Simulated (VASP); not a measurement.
Pt, 1 atom in the cell. Symmetry: Fm-3m, No. 225, cubic system. Conventional cell: a = 3.922 Å, b = 3.922 Å, c = 3.922 Å, α = 90.00°, β = 90.00°, γ = 90.00°. Within 3.7 Å of Pt (site symmetry m-3m) lie 12 Pt at 2.77 Å. 

```yaml
Program: VASP 6.6.1
Task: relaxation of cell and atoms
Functional: LDA
Potentials_or_basis: VASP PAW LDA potentials, release 64 (Pt)
Cutoff: 500 eV
k_mesh: 20 × 20 × 20
Occupations: methfessel-paxton, width 0.1 eV
Spin: no spin polarisation
Dipole_correction: no
Further_INCAR_settings: ALGO = Normal; EDIFF = 1e-07; IBRION = 2; EDIFFG = -0.01; NSW = 80; ISIF = 3
```

Potentials or basis: VASP PAW LDA potentials, release 64 (Pt).

Launch:

```console
$ cat potpaw_LDA.64/Pt/POTCAR > POTCAR
$ mpirun -np 1 vasp_std > vasp.out
```

Hardware: 1 thread of Intel(R) Xeon(R) Processor (Emerald Rapids), with other jobs on the host.

**Question.** Estimate the wall time of this run.

**Answer.** It took 71 s on 1 thread of Intel(R) Xeon(R) Processor (Emerald Rapids) (shared host), peak memory 0.16 GiB. Counts: scf iterations 30, k points 256, ion steps 4.
